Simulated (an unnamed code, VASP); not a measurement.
## Two plane-wave programs on InSb3

```
In Sb
1.0
     4.81384    0.00000    0.00000
     0.00000    4.81384    0.00000
     0.00000    0.00000    4.81384
In Sb
1 3
Direct
  0.00000 0.00000 0.00000
  0.50000 0.00000 0.50000
  0.00000 0.50000 0.50000
  0.50000 0.50000 0.00000
```

Alike in both runs: functional PBE; k mesh 10 × 10 × 10; occupations gaussian, width 0.1 eV; no spin polarisation.

The unnamed code relaxed the structure, and its values are those at the end. VASP's run is a single point on that final structure, the one shown.

```csv
,VASP,unnamed code
version,VASP 6.6.1,unnamed code
potentials or method,"VASP PAW PBE potentials, release 64 (In_d, Sb)","scalar-relativistic, plane waves, PAW"
plane-wave cutoff (eV),520,420
valence electrons in the cell,28,58
```

VASP gave:

```
gap on the k mesh at the Fermi level (eV) : none
pressure (GPa)                            : -0.1
```

**Question.** Estimate the unnamed code's values.

**Answer.** gap on the k mesh at the Fermi level (eV): none; pressure (GPa): 0.0.

A gap of «none» marks a metal or a gap that the smearing closes. VASP's potentials hold 28 valence electrons a cell and the unnamed code's 58, so a difference there can come from the potentials and not from the codes.

Neither program's run includes spin-orbit coupling.

Cost of the runs:

- unnamed code: 35 s of wall time on 2 threads of an Intel Xeon Platinum 8175M (Skylake/Cascade Lake), started by `dft run input.yaml --threads 2 --pin off --max-ram 5120MiB --backend cpu --events-out ev --progress --plain --runs-dir out`.

Each run was timed once on a shared host, so it is rough. The unnamed code's time covers its whole relaxation, of 4 steps. The unnamed code was a development build. These times show the scale of the cost.
